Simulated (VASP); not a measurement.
# SiW (CsCl type) (P4/mmm) in VASP: electric field gradients with PBE

Aim: the electric field gradients of SiW (CsCl type) with PBE.

Everything below comes from runs of VASP 6.6.1. Logs are shortened: lines on timing, memory, paths and dates and some standing lists are left out, and cuts for length are marked.

### 1 The cell of the first run

It takes space group P4/mmm (No. 123, tetragonal). The conventional cell has a = 3.072 Å, b = 3.072 Å, c = 3.027 Å, α = 90.00°, β = 90.00°, γ = 90.00°. W (site symmetry 4/mmm) has 8 Si at 2.65 Å and 6 W at 3.03 to 3.07 Å within 3.5 Å. Si (site symmetry 4/mmm) has 8 W at 2.65 Å and 6 Si at 3.03 to 3.07 Å within 3.5 Å.

### 2 Electric field gradients, PBE (z stretched by -1 % at fixed volume)

File INCAR:

```
ALGO = Normal
EDIFF = 1E-8
ENCUT = 400
GGA = PE
GGA_COMPAT = F
ISIF = 2
ISMEAR = -1
LASPH = T
LCHARG = F
LEFG = T
LREAL = F
LWAVE = F
NBANDS = 16
NELM = 120
PREC = Accurate
SIGMA = 0.03
```

File KPOINTS:

```
k-points
0
Gamma
  11 11 11
```

File POSCAR:

```
SiW
1.0
    3.0724954836      0.0000000000      0.0000000000
    0.0000000000      3.0724954836      0.0000000000
    0.0000000000      0.0000000000      3.0265234626
W Si
1 1
Direct
    0.0000000000      0.0000000000      0.0000000000
    0.5000000000      0.5000000000      0.5000000000
```

Potentials or basis: VASP PAW PBE potentials, release 64 (W_sv, Si).

Started as:

```sh
$ cat potpaw_PBE.64/W_sv/POTCAR potpaw_PBE.64/Si/POTCAR > POTCAR
$ mpirun -np 1 vasp_std > vasp.out
```

OUTCAR:

```text
EDIFF = 1E-8
   ENCUT = 400
   GGA = PE
   ISIF = 2
   ISMEAR = -1
   LASPH = T
   LREAL = F
   NELM = 120
   PREC = Accurate

 ion  position               nearest neighbor table
   1  0.000  0.000  0.000-   2 2.65   2 2.65   2 2.65   2 2.65   2 2.65   2 2.65   2 2.65   2 2.65

   2  0.500  0.500  0.500-   1 2.65   1 2.65   1 2.65   1 2.65   1 2.65   1 2.65   1 2.65   1 2.65

  LATTYP: Found a simple tetragonal cell.
 ALAT       =     3.0724954836
 C/A-ratio  =     0.9850375627

  Lattice vectors:

 A1 = (   3.0724954836,   0.0000000000,   0.0000000000)
 A2 = (   0.0000000000,   3.0724954836,   0.0000000000)
 A3 = (   0.0000000000,   0.0000000000,   3.0265234626)

Analysis of symmetry for initial positions (statically):
=====================================================================
 Subroutine PRICEL returns:
 Original cell was already a primitive cell.

 Routine SETGRP: Setting up the symmetry group for a
 simple tetragonal supercell.

 Subroutine GETGRP returns: Found 16 space group operations
 (whereof 16 operations were pure point group operations)
 out of a pool of 16 trial point group operations.

The static configuration has the point symmetry D_4h.

Analysis of symmetry for dynamics (positions and initial velocities):
=====================================================================
 Subroutine PRICEL returns:
 Original cell was already a primitive cell.

 Routine SETGRP: Setting up the symmetry group for a
 simple tetragonal supercell.

 Subroutine GETGRP returns: Found 16 space group operations
 (whereof 16 operations were pure point group operations)
 out of a pool of 16 trial point group operations.

The dynamic configuration has the point symmetry D_4h.

 Subroutine INISYM returns: Found 16 space group operations
 (whereof 16 operations are pure point group operations),
 and found     1 'primitive' translations

----------------------------------------------------------------------------------------

                                     Primitive cell

  volume of cell :      28.5711

  direct lattice vectors                    reciprocal lattice vectors
     3.072495484  0.000000000  0.000000000     0.325468338  0.000000000  0.000000000
     0.000000000  3.072495484  0.000000000     0.000000000  0.325468338  0.000000000
     0.000000000  0.000000000  3.026523463     0.000000000  0.000000000  0.330412109

  length of vectors
     3.072495484  3.072495484  3.026523463     0.325468338  0.325468338  0.330412109

  position of ions in fractional coordinates (direct lattice)
     0.000000000  0.000000000  0.000000000
     0.500000000  0.500000000  0.500000000

  ion indices of the primitive-cell ions
   primitive index   ion index
                 1           1
                 2           2

----------------------------------------------------------------------------------------

 KPOINTS: k-points

Automatic generation of k-mesh.
 Grid dimensions read from file:
 generate k-points for:   11   11   11

 Generating k-lattice:

  Cartesian coordinates                     Fractional coordinates (reciprocal lattice)
     0.029588031  0.000000000  0.000000000     0.090909091  0.000000000  0.000000000
     0.000000000  0.029588031  0.000000000     0.000000000  0.090909091  0.000000000
     0.000000000  0.000000000  0.030037464     0.000000000  0.000000000  0.090909091

  Length of vectors
     0.029588031  0.029588031  0.030037464

  Shift w.r.t. Gamma in fractional coordinates (k-lattice)
     0.000000000  0.000000000  0.000000000

 Subroutine IBZKPT returns following result:
 ===========================================

 Found    126 irreducible k-points:

 Following reciprocal coordinates:
            Coordinates               Weight
  0.000000  0.000000  0.000000      1.000000
  0.090909  0.000000  0.000000      4.000000
  0.181818  0.000000  0.000000      4.000000
  0.272727  0.000000  0.000000      4.000000
  0.363636  0.000000  0.000000      4.000000
  0.454545  0.000000  0.000000      4.000000
[... 16 lines left out ...]
  0.090909  0.000000  0.090909      8.000000
  0.181818  0.000000  0.090909      8.000000
 [... further k-points ...]
   k-points           NKPTS =    126   k-points in BZ     NKDIM =    126   number of bands    NBANDS=     16
   number of dos      NEDOS =    301   number of ions     NIONS =      2
   total plane-waves  NPLWV =   8000
   dimension x,y,z NGX =    20 NGY =   20 NGZ =   20
   dimension x,y,z NGXF=    40 NGYF=   40 NGZF=   40
   ions per type =               1   1
   NGX,Y,Z   is equivalent  to a cutoff of  10.82, 10.82, 10.99 a.u.
   NGXF,Y,Z  is equivalent  to a cutoff of  21.64, 21.64, 21.97 a.u.
 SYSTEM =  unknown system
   PREC   = accura    normal or accurate (medium, high low for compatibility)
   ISTART =      0    job   : 0-new  1-cont  2-samecut
   ICHARG =      2    charge: 1-file 2-atom 10-const
   ISPIN  =      1    spin polarized calculation?
   LNONCOLLINEAR =      F non collinear calculations
   LSORBIT =      F    spin-orbit coupling
   LASPH  =      T    aspherical Exc in radial PAW
   ENCUT  =  400.0 eV  29.40 Ry    5.42 a.u.   5.01  5.01  4.94*2*pi/ulx,y,z
   NELM   =    120;   NELMIN=  2; NELMDL= -5     # of ELM steps
   EDIFF  = 0.1E-07   stopping-criterion for ELM
   LREAL  =      F    real-space projection
   EDIFFG = 0.1E-06   stopping-criterion for IOM
   NSW    =      0    number of steps for IOM
   IBRION =     -1    ionic relax: 0-MD 1-quasi-New 2-CG
   NFREE  =      0    steps in history (QN), initial steepest desc. (CG)
   ISIF   =      2    stress and relaxation
   ISYM   =      2    0-nonsym 1-usesym 2-fastsym
   POTIM  = 0.5000    time-step for ionic-motion
   TEBEG  =    0.0;   TEEND  =   0.0 temperature during run
   PSTRESS=    0.0 pullay stress
   NELECT =      18.0000    total number of electrons
   NUPDOWN=      -1.0000    fix difference up-down
   EMIN   =  10.00;   EMAX   =-10.00  energy-range for DOS
   EFERMI =   0.00;   METHOD = LEGACY
   ISMEAR =    -1;   SIGMA  =   0.03  broadening in eV -4-tet -1-fermi 0-gaus
   EFERMI_NEDOS =   21; number of points for ismear=-14 and -15
   IALGO  =     38    algorithm
   IMIX   =      4    mixing-type and parameters
     AMIX     =   0.40;   BMIX     =  1.00
     AMIX_MAG =   1.60;   BMIX_MAG =  1.00
  volume/ion in A,a.u.               =      14.29        96.40
  Fermi-wavevector in a.u.,A,eV,Ry     =   1.403428  2.652094 26.798174  1.969610
  Thomas-Fermi vector in A             =   2.526091
   LORBIT       =      0    0 simple, 1 ext, 2 COOP (PROOUT), +10 PAW based schemes
   GGA     = PE    functional components
   LHFCALC =     F    Hartree Fock is set to
   AEXX    =    0.0000 exact exchange contribution
   IVDW    =     0    specifies the selected vdW correction
   LEPSILON=     F    determine dielectric tensor
   LRPA    =     F    only Hartree local field effects (RPA)
 non-spin polarized calculation
  energy-cutoff  :      400.00
  volume of cell :       28.57
 maximum number of plane-waves:       533
   NGX = 11   NGY = 11   NGZ =  9

 number of electron      17.9999999 magnetization

 Free energy of the ion-electron system (eV)
  ---------------------------------------------------
  ext. energy  EPLUGINS =         0.00000000
  ---------------------------------------------------
  free energy    TOTEN  =       -18.11128940 eV

  energy without entropy =      -18.10248900  energy(sigma->0) =      -18.10688920

 E-fermi :  11.2562     XC(G=0): -12.7718

 val. band max:       11.2548055623   @ k =   0.4545   0.4545   0.0909
 cond. band min:      11.2781106814   @ k =   0.3636   0.1818   0.4545
 fundamental gap:      0.0233051192
 Fermi energy:        11.2562471671

 k-point     1 :       0.0000    0.0000    0.0000
  band No.  band energies     occupation
      1     -62.4282      2.00000
      2     -26.5499      2.00000
      3     -26.5499      2.00000
      4     -26.5202      2.00000
      5      -1.3466      2.00000
      6       7.5650      2.00000
[... 8 lines left out ...]
     15      21.7506      0.00000
     16      21.9684      0.00000
[... 419 lines left out ...]
 k-point    24 :       0.1818    0.0000    0.0909
  band No.  band energies     occupation
      1     -62.4228      2.00000
      2     -26.6453      2.00000
      3     -26.5421      2.00000
      4     -26.5384      2.00000
      5      -0.5569      2.00000
      6       7.2919      2.00000
[... 8 lines left out ...]
     15      21.8894      0.00000
     16      23.6701      0.00000

 [... further k-points ...]

------------------------ aborting loop because EDIFF is reached ----------------------------------------

  FORCE on cell =-STRESS in cart. coord.  units (eV):
  Direction    XX          YY          ZZ          XY          YZ          ZX
  --------------------------------------------------------------------------------------
  -------------------------------------------------------------------------------------
  Total        0.1230026      0.1230026     -0.1302504      0.0000000     -0.0000000     -0.0000000
  in kB        6.8976038      6.8976038     -7.3040371      0.0000000     -0.0000000     -0.0000000
  external PRESSURE =       2.1637235 kB  Pullay stress =       0.0000000 kB

 VOLUME and BASIS-vectors are now :
 -----------------------------------------------------------------------------
  energy-cutoff  :      400.00
  volume of cell :       28.57
      direct lattice vectors                 reciprocal lattice vectors
     3.072495484  0.000000000  0.000000000     0.325468338  0.000000000  0.000000000
     0.000000000  3.072495484  0.000000000     0.000000000  0.325468338  0.000000000
     0.000000000  0.000000000  3.026523463     0.000000000  0.000000000  0.330412109

 POSITION                                       TOTAL-FORCE (eV/Angst)
 -----------------------------------------------------------------------------------
      0.00000      0.00000      0.00000         0.000000      0.000000      0.000000
      1.53625      1.53625      1.51326         0.000000      0.000000      0.000000
 -----------------------------------------------------------------------------------
    total drift:                                0.000000      0.000000      0.000000

  FREE ENERGIE OF THE ION-ELECTRON SYSTEM (eV)
  ---------------------------------------------------
  free  energy   TOTEN  =       -18.1112894012 eV

  energy  without entropy=      -18.1024889979  energy(sigma->0) =      -18.10688920

 Electric field gradients (V/A^2)
---------------------------------------------------------------------
 ion       V_xx      V_yy      V_zz      V_xy      V_xz      V_yz
---------------------------------------------------------------------
   1      10.025    10.025   -20.051    -0.000    -0.000     0.000
   2      -1.258    -1.258     2.515     0.000     0.000     0.000
---------------------------------------------------------------------

 Electric field gradients after diagonalization (V/A^2)
 (convention: |V_zz| > |V_xx| > |V_yy|)
----------------------------------------------------------------------
 ion       V_xx      V_yy      V_zz     asymmetry (V_yy - V_xx)/ V_zz
----------------------------------------------------------------------
   1      10.025    10.025   -20.051       0.000
   2      -1.258    -1.258     2.515       0.000
----------------------------------------------------------------------

           NMR quadrupolar parameters

 Cq : quadrupolar parameter    Cq=e*Q*V_zz/h
 eta: asymmetry parameters     (V_yy - V_xx)/ V_zz
 Q  : nuclear electric quadrupole moment in mb (millibarn)
----------------------------------------------------------------------
 ion       Cq(MHz)       eta       Q (mb)
----------------------------------------------------------------------
   1      -0.048       0.000       1.000
   2       0.006       0.000       1.000
----------------------------------------------------------------------
```

Run time: 30 s. Hardware: 1 thread of Intel Xeon 8481C, shared host; peak memory 0.15 GiB.

Results:

```
Free energy                             : -18.1113 eV
Pressure                                : 0.2 GPa
Band gap on the k mesh                  : zero (bands 9 and 10 overlap by 2.87 eV)
Largest electric field gradient by atom : W -20.1; Si +2.5 V/Å²
```

Electric field gradients, principal values (V/Å²):
```tsv
atom	least	middle	greatest (by size)
1 W	10.025	10.025	-20.051
2 Si	-1.258	-1.258	2.515
```

Caveat: without QUAD_EFG the Cq values of the log hold for a quadrupole moment of 1 mb, not for the nuclei; spin-orbit coupling is left out, which moves the levels of the heavy elements.

The gap in the log of VASP goes by the Fermi energy; the results here count the filled bands.